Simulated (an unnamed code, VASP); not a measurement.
**One calculation of ZnTe4Ru2, two programs**

```
Ru Zn Te
1.0
     0.00000    5.96082    0.00000
     5.96082    0.00000    0.00000
     2.98041    2.98041   -5.95887
Ru Zn Te
2 1 4
Direct
  0.50000 0.50000 0.00000
  0.75000 0.25000 0.50000
  0.00000 0.00000 0.00000
  0.37500 0.37500 0.75000
  0.62500 0.12500 0.25000
  0.87500 0.87500 0.75000
  0.12500 0.62500 0.25000
```

Alike in both runs: task relaxation of cell and atoms; functional PBE; k mesh 4 × 4 × 4; occupations gaussian, width 0.05 eV; no spin polarisation.

```csv
,VASP,unnamed code
version,VASP 6.6.1,unnamed code
potentials or method,"VASP PAW PBE potentials, release 64 (Ru_pv, Zn, Te)",PAW plane waves
plane-wave cutoff (eV),600,420
valence electrons in the cell,64,108
```

```tsv
	VASP	unnamed code	unnamed code less VASP
gap on the k mesh at the Fermi level, each at its own relaxed structure (eV)	none	none	-
relaxed volume (Å³/atom)	28.68	28.79	+0.117
relaxed length of the cell vector where the two differ most in proportion (Å)	7.051	7.067	+0.0155
```

A gap of «none» marks a metal or a gap that the smearing closes. VASP's potentials hold 64 valence electrons a cell and the unnamed code's 108, so a difference there can come from the potentials and not from the codes.

Neither program's run includes spin-orbit coupling.
